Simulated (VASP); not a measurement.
A run of VASP 6.6.1 is set up as follows.

File INCAR:

```
PREC     = Accurate       # precision mode
ENCUT    = 520            # plane-wave cutoff, eV
EDIFF    = 1E-6           # SCF threshold, eV
ISMEAR   = 1              # smearing method
SIGMA    = 0.05           # smearing width, eV
LREAL    = False          # projectors in reciprocal space
LASPH    = True           # aspherical terms in the spheres
NELM     = 80             # most SCF steps
ALGO     = Normal         # electronic algorithm
ISIF     = 2              # what is computed and relaxed
LWAVE    = False          # write WAVECAR
LCHARG   = True           # write CHGCAR
GGA      = PS             # functional
LELF     = True           # ELF
LVHAR    = True         
NBANDS   = 18             # bands
```

File KPOINTS:

```
Automatic mesh
0
Gamma
  10 10 10
```

POSCAR

```
Ta2H
1.0
    3.3724355200      0.0000000000      0.0000000000
    0.0000000000      3.3724355200      0.0000000000
    0.0000000000      0.0000000000      3.4101116400
Ta H
2 1
Direct
    0.5000000000      0.0000000000      0.7413226200
    0.0000000000      0.5000000000      0.2586773800
    0.0000000000      0.0000000000      0.0000000000
```

Potentials or basis: VASP PAW PBE potentials, release 64 (Ta_pv, H).

Run with:

```console
$ cat potpaw_PBE.64/Ta_pv/POTCAR potpaw_PBE.64/H/POTCAR > POTCAR
$ mpirun -np 1 vasp_std > vasp.out
```

**Question.** Estimate the largest force.

**Answer.** 0.049 eV/Å.

**Question.** Predict the pressure.

**Answer.** -4.4 GPa.

**Question.** What does it give for the band gap on the k mesh?

**Answer.** Zero (an odd number of electrons rules out a gap without spin polarisation).

Stress tensor (GPa, compression positive):
```
-4.49  0.00  0.00
 0.00 -4.49  0.00
 0.00  0.00 -4.08
```

Caveat: the cell stands under tension; the PAW data sets were made with another functional, which shifts forces and pressure a little; spin-orbit coupling is left out, which moves the levels of the heavy elements.

The PBEsol single point behind this (3 atoms in its input) took 51 s on one MPI rank of Intel Xeon Platinum 8259CL (Skylake/Cascade Lake). The host was shared with other jobs, which can slow a run.
